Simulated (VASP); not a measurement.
# Fe (Fm-3m) in VASP: a series of runs, part 2 of 2

VASP 6.6.1. Earlier steps stand in the parts before.

## (3) Single point, PBE, collinear spin, ferromagnetic start

Input file INCAR:

```
SYSTEM = Fe
PREC = Accurate ; ENCUT = 600
EDIFF = 1E-6 ; ISMEAR = -1
SIGMA = 0.1 ; LREAL = .False.
LASPH = .True. ; NELM = 200
ALGO = Normal ; ISIF = 2
LWAVE = .False. ; LCHARG = .False.
ISPIN = 2 ; MAGMOM = -3.04
LORBIT = 11 ; LMAXMIX = 4
GGA = PE ; NBANDS = 14
GGA_COMPAT = .False.
```

Input file KPOINTS:

```
Automatic mesh
0
Gamma
  8 8 8
  0 0 0
```

Input file POSCAR:

```
Fe
1.0
    0.0000000000      1.8769140000      1.8769140000
    1.8769140000      0.0000000000      1.8769140000
    1.8769140000      1.8769140000      0.0000000000
Fe
1
Direct
    0.0000000000      0.0000000000      0.0000000000
```

Potentials or basis: VASP PAW PBE potentials, release 64 (Fe).

Started as:

```console
> cat potpaw_PBE.64/Fe/POTCAR > POTCAR
> mpirun -np 1 vasp_std > vasp.out
```

OUTCAR:

```text
SYSTEM = Fe
   PREC = Accurate
   ENCUT = 600
   EDIFF = 1E-6
   ISMEAR = -1
   LREAL = .False.
   LASPH = .True.
   NELM = 200
   ISIF = 2
   ISPIN = 2
   LORBIT = 11
   GGA = PE

 ion  position               nearest neighbor table
   1  0.000  0.000  0.000-

  LATTYP: Found a face centered cubic cell.
 ALAT       =     3.7538280000

  Lattice vectors:

 A1 = (   0.0000000000,   1.8769140000,   1.8769140000)
 A2 = (   1.8769140000,   0.0000000000,   1.8769140000)
 A3 = (   1.8769140000,   1.8769140000,   0.0000000000)

Analysis of symmetry for initial positions (statically):
=====================================================================
 Subroutine PRICEL returns:
 Original cell was already a primitive cell.

 Routine SETGRP: Setting up the symmetry group for a
 face centered cubic supercell.

 Subroutine GETGRP returns: Found 48 space group operations
 (whereof 48 operations were pure point group operations)
 out of a pool of 48 trial point group operations.

The static configuration has the point symmetry O_h .

Analysis of symmetry for dynamics (positions and initial velocities):
=====================================================================
 Subroutine PRICEL returns:
 Original cell was already a primitive cell.

 Routine SETGRP: Setting up the symmetry group for a
 face centered cubic supercell.

 Subroutine GETGRP returns: Found 48 space group operations
 (whereof 48 operations were pure point group operations)
 out of a pool of 48 trial point group operations.

The dynamic configuration has the point symmetry O_h .

Analysis of structural, dynamic, and magnetic symmetry:
=====================================================================
 Subroutine PRICEL returns:
 Original cell was already a primitive cell.

 Routine SETGRP: Setting up the symmetry group for a
 face centered cubic supercell.

 Subroutine GETGRP returns: Found 48 space group operations
 (whereof 48 operations were pure point group operations)
 out of a pool of 48 trial point group operations.

The overall configuration has the point symmetry O_h .

 Subroutine INISYM returns: Found 48 space group operations
 (whereof 48 operations are pure point group operations),
 and found     1 'primitive' translations

----------------------------------------------------------------------------------------

                                     Primitive cell

  volume of cell :      13.2240

  direct lattice vectors                    reciprocal lattice vectors
     0.000000000  1.876914000  1.876914000    -0.266394731  0.266394731  0.266394731
     1.876914000  0.000000000  1.876914000     0.266394731 -0.266394731  0.266394731
     1.876914000  1.876914000  0.000000000     0.266394731  0.266394731 -0.266394731

  length of vectors
     2.654357234  2.654357234  2.654357234     0.461409209  0.461409209  0.461409209

  position of ions in fractional coordinates (direct lattice)
     0.000000000  0.000000000  0.000000000

  ion indices of the primitive-cell ions
   primitive index   ion index
                 1           1

----------------------------------------------------------------------------------------

 KPOINTS: Automatic mesh

Automatic generation of k-mesh.
 Grid dimensions read from file:
 generate k-points for:    8    8    8

 Generating k-lattice:

  Cartesian coordinates                     Fractional coordinates (reciprocal lattice)
[... 70 lines left out ...]
   PSTRESS=    0.0 pullay stress
   NELECT =       8.0000    total number of electrons
   NUPDOWN=      -1.0000    fix difference up-down
   EMIN   =  10.00;   EMAX   =-10.00  energy-range for DOS
   EFERMI =   0.00;   METHOD = LEGACY
   ISMEAR =    -1;   SIGMA  =   0.10  broadening in eV -4-tet -1-fermi 0-gaus
   EFERMI_NEDOS =   21; number of points for ismear=-14 and -15
   IALGO  =     38    algorithm
   IMIX   =      4    mixing-type and parameters
     AMIX     =   0.40;   BMIX     =  1.00
     AMIX_MAG =   1.60;   BMIX_MAG =  1.00
  volume/ion in A,a.u.               =      13.22        89.24
  Fermi-wavevector in a.u.,A,eV,Ry     =   1.384577  2.616471 26.083097  1.917054
  Thomas-Fermi vector in A             =   2.509068
   LORBIT       =     11    0 simple, 1 ext, 2 COOP (PROOUT), +10 PAW based schemes
   GGA     = PE    functional components
   LHFCALC =     F    Hartree Fock is set to
   AEXX    =    0.0000 exact exchange contribution
   IVDW    =     0    specifies the selected vdW correction
   LEPSILON=     F    determine dielectric tensor
   LRPA    =     F    only Hartree local field effects (RPA)
 spin polarized calculation
  energy-cutoff  :      600.00
  volume of cell :       13.22
 maximum number of plane-waves:       459
 NGX is ok and might be reduce to    24

 number of electron       8.0000001 magnetization      -2.6953988

 Free energy of the ion-electron system (eV)
  ---------------------------------------------------
  ext. energy  EPLUGINS =         0.00000000
  ---------------------------------------------------
  free energy    TOTEN  =        -8.06374131 eV

  energy without entropy =       -8.02764103  energy(sigma->0) =       -8.04569117

 E-fermi :   4.7326     XC(G=0): -12.2684

 val. band max:        4.7320537308   @ k =   0.3750   0.2500   0.1250
 cond. band min:       4.7331170184   @ k =   0.3750   0.1250   0.0000
 fundamental gap:      0.0010632877
 Fermi energy:         4.7326098220

 spin component 1

 k-point     1 :       0.0000    0.0000    0.0000
  band No.  band energies     occupation
      1      -3.0052      1.00000
      2       4.7269      0.51427
      3       4.7270      0.51409
      4       4.7270      0.51408
      5       6.1654      0.00000
      6       6.1655      0.00000
      7      25.2051      0.00000
      8      29.4002      0.00000
      9      29.4002      0.00000
     10      29.4002      0.00000
     11      32.1865      0.00000
     12      32.1865      0.00000
     13      32.1865      0.00000
     14      33.7037      0.00000
[... 379 lines left out ...]
      3       4.2680      0.99049
      4       5.4561      0.00072
      5       6.7159      0.00000
      6       9.1625      0.00000
      7      11.6462      0.00000
      8      19.5423      0.00000
      9      20.4335      0.00000
     10      27.6770      0.00000
     11      31.4731      0.00000
     12      37.5969      0.00000
     13      40.0745      0.00000
     14      40.9619      0.00000

 [... further k-points ...]

 spin component 2

 k-point     1 :       0.0000    0.0000    0.0000
  band No.  band energies     occupation
      1      -3.2230      1.00000
      2       2.2683      1.00000
      3       2.2683      1.00000
      4       2.2683      1.00000
      5       3.0722      1.00000
      6       3.0722      1.00000
      7      25.6325      0.00000
      8      28.9833      0.00000
      9      28.9833      0.00000
     10      28.9833      0.00000
     11      31.4854      0.00000
     12      31.4854      0.00000
     13      31.4854      0.00000
     14      34.3758      0.00000
[... 379 lines left out ...]
      3       2.2643      1.00000
      4       2.6646      1.00000
      5       3.8465      0.99986
      6       7.7153      0.00000
      7      10.1821      0.00000
      8      18.9084      0.00000
      9      19.6316      0.00000
     10      27.4011      0.00000
     11      30.9656      0.00000
     12      37.3480      0.00000
     13      39.5289      0.00000
     14      40.1986      0.00000

 [... further k-points ...]

------------------------ aborting loop because EDIFF is reached ----------------------------------------

  FORCE on cell =-STRESS in cart. coord.  units (eV):
  Direction    XX          YY          ZZ          XY          YZ          ZX
  --------------------------------------------------------------------------------------
  -------------------------------------------------------------------------------------
  Total       -1.0576235     -1.0576235     -1.0576235     -0.0000000     -0.0000000      0.0000000
  in kB     -128.1381814   -128.1381814   -128.1381814     -0.0000000     -0.0000000      0.0000000
  external PRESSURE =    -128.1381814 kB  Pullay stress =       0.0000000 kB

 VOLUME and BASIS-vectors are now :
 -----------------------------------------------------------------------------
  energy-cutoff  :      600.00
  volume of cell :       13.22
      direct lattice vectors                 reciprocal lattice vectors
     0.000000000  1.876914000  1.876914000    -0.266394731  0.266394731  0.266394731
     1.876914000  0.000000000  1.876914000     0.266394731 -0.266394731  0.266394731
     1.876914000  1.876914000  0.000000000     0.266394731  0.266394731 -0.266394731

 POSITION                                       TOTAL-FORCE (eV/Angst)
 -----------------------------------------------------------------------------------
      0.00000      0.00000      0.00000         0.000000      0.000000      0.000000
 -----------------------------------------------------------------------------------
    total drift:                               -0.000000      0.000000      0.000000

  FREE ENERGIE OF THE ION-ELECTRON SYSTEM (eV)
  ---------------------------------------------------
  free  energy   TOTEN  =        -8.0637413098 eV

  energy  without entropy=       -8.0276410302  energy(sigma->0) =       -8.04569117

 total charge

# of ion       s       p       d       tot
------------------------------------------
    1        0.439   0.431   6.123   6.993

 magnetization (x)

# of ion       s       p       d       tot
------------------------------------------
    1        0.015   0.048  -2.771  -2.708
```

OSZICAR:

```text
N       E                     dE             d eps       ncg     rms          rms(c)
DAV:   1     0.252353915409E+02    0.25235E+02   -0.40012E+03  1680   0.731E+02
DAV:   2    -0.773636066931E+01   -0.32972E+02   -0.30205E+02  1720   0.135E+02
DAV:   3    -0.895002398666E+01   -0.12137E+01   -0.11861E+01  1956   0.263E+01
DAV:   4    -0.895451709179E+01   -0.44931E-02   -0.44925E-02  1900   0.146E+00
DAV:   5    -0.895453997305E+01   -0.22881E-04   -0.22882E-04  1972   0.109E-01    0.993E+00
DAV:   6    -0.821316349954E+01    0.74138E+00   -0.13375E+01  1942   0.394E+01    0.841E+00
DAV:   7    -0.807028310690E+01    0.14288E+00   -0.14545E+00  1924   0.121E+01    0.382E+00
DAV:   8    -0.807112240710E+01   -0.83930E-03   -0.17036E-02  1920   0.729E-01    0.157E+00
DAV:   9    -0.806343653724E+01    0.76859E-02   -0.10794E-02  1946   0.569E-01    0.488E-01
DAV:  10    -0.806341856999E+01    0.17967E-04   -0.55758E-03  1832   0.442E-01    0.190E-01
DAV:  11    -0.806372829352E+01   -0.30972E-03   -0.24059E-04  1768   0.900E-02    0.610E-02
DAV:  12    -0.806373528034E+01   -0.69868E-05   -0.64914E-06  2018   0.165E-02    0.271E-02
DAV:  13    -0.806374129687E+01   -0.60165E-05   -0.59406E-06  1702   0.155E-02    0.157E-03
DAV:  14    -0.806374130984E+01   -0.12971E-07   -0.10572E-07  1106   0.266E-03
   1 F= -.80637413E+01 E0= -.80456912E+01  d E =-.361003E-01  mag=    -2.6954
```

Run time: 11 s. Hardware: 1 thread of Intel Xeon Platinum 8259CL at 2.50GHz (Skylake/Cascade Lake), shared host; peak memory 0.15 GiB.

What came out:

```
Free energy                                           : -8.0637 eV
Pressure                                              : -12.8 GPa
Net moment                                            : -2.70 μB per cell
Site moments                                          : Fe -2.71 μB
Valence electrons inside the program's atomic spheres : Fe 6.99
```

Levels at points of the mesh, in eV from the Fermi level:
Spin up:
```csv
k point,band 1,band 2,band 3,band 4,band 5,band 6
"(0.00, 0.00, 0.00)",-7.74,-0.01,-0.01,-0.01,1.43,1.43
"(0.50, 0.00, 0.00)",-3.13,-0.09,0.04,0.04,2.11,2.11
"(0.50, 0.50, 0.00)",-2.77,-2.09,2.21,2.21,2.23,2.41
```
Spin down:
| k point | band 2 | band 3 | band 4 | band 5 | band 6 | band 7 | band 8 | band 9 |
| --- | --- | --- | --- | --- | --- | --- | --- | --- |
| (0.00, 0.00, 0.00) | -2.46 | -2.46 | -2.46 | -1.66 | -1.66 | 20.90 | 24.25 | 24.25 |
| (0.50, 0.00, 0.00) | -2.62 | -2.62 | -0.85 | -0.85 | -0.19 | 5.09 | 19.59 | 21.75 |
| (0.50, 0.50, 0.00) | -4.09 | -0.99 | -0.59 | -0.59 | 2.21 | 8.18 | 13.04 | 13.04 |

Caveat: the k points lie up to 0.36 Å⁻¹ apart.
